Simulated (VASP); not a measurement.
Crystal: Ti.

```
CELL_PARAMETERS angstrom
-1.42769 1.42769 2.17202
1.42769 -1.42769 2.17202
1.42769 1.42769 -2.17202
ATOMIC_POSITIONS crystal
Ti 0.00000 0.00000 0.00000
```

```yaml
Program: VASP 6.6.1
Task: relaxation of cell and atoms
Functional: PBEsol
Potentials_or_basis: VASP PAW PBE potentials, release 64 (Ti_sv)
Cutoff: 500 eV
k_mesh: 8 × 8 × 8
Occupations: gaussian, width 0.1 eV
Spin: no spin polarisation
```

At the start: pressure -6.2 GPa; volume 17.71 Å³/atom.

Where does the relaxation end?

Over 7 steps the energy falls by 28.1 meV/atom and the volume is 16.65 Å³/atom (-6.0 %); space group I4/mmm (No. 139, to 0.1 Å) before, Fm-3m (No. 225, to 0.1 Å).

The path:
```
step  energy change (eV)  largest force (eV/Å)  pressure (GPa)  volume (Å³)
   1              0.0000                0.0000           -6.16        17.71
   2             -0.0136                0.0000            4.62        16.02
   3             -0.0220                0.0000            0.16        16.64
   4             -0.0233                0.0000            0.10        16.65
   5             -0.0269                0.0000           -0.08        16.65
   6             -0.0253                0.0000           -0.05        16.64
   7             -0.0281                0.0000           -0.12        16.65
```

Final structure:
```cif
data_structure
_symmetry_space_group_name_H-M 'P 1'
_symmetry_Int_Tables_number 1
_cell_length_a 2.8683
_cell_length_b 2.8683
_cell_length_c 2.8683
_cell_angle_alpha 120.134
_cell_angle_beta 120.134
_cell_angle_gamma 89.768
_cell_volume 16.65
loop_
_atom_site_label
_atom_site_type_symbol
_atom_site_fract_x
_atom_site_fract_y
_atom_site_fract_z
_atom_site_occupancy
Ti1 Ti 0.00000 0.00000 0.00000 1
```

Caveat: the PAW data sets were made with another functional, which shifts forces and pressure a little.

The PBEsol cell relaxation behind this needed 45 s on one MPI rank of Intel Xeon 8481C. Launch command: `mpirun -np 1 vasp_std > vasp.out`. The host was shared, so the time is rough.
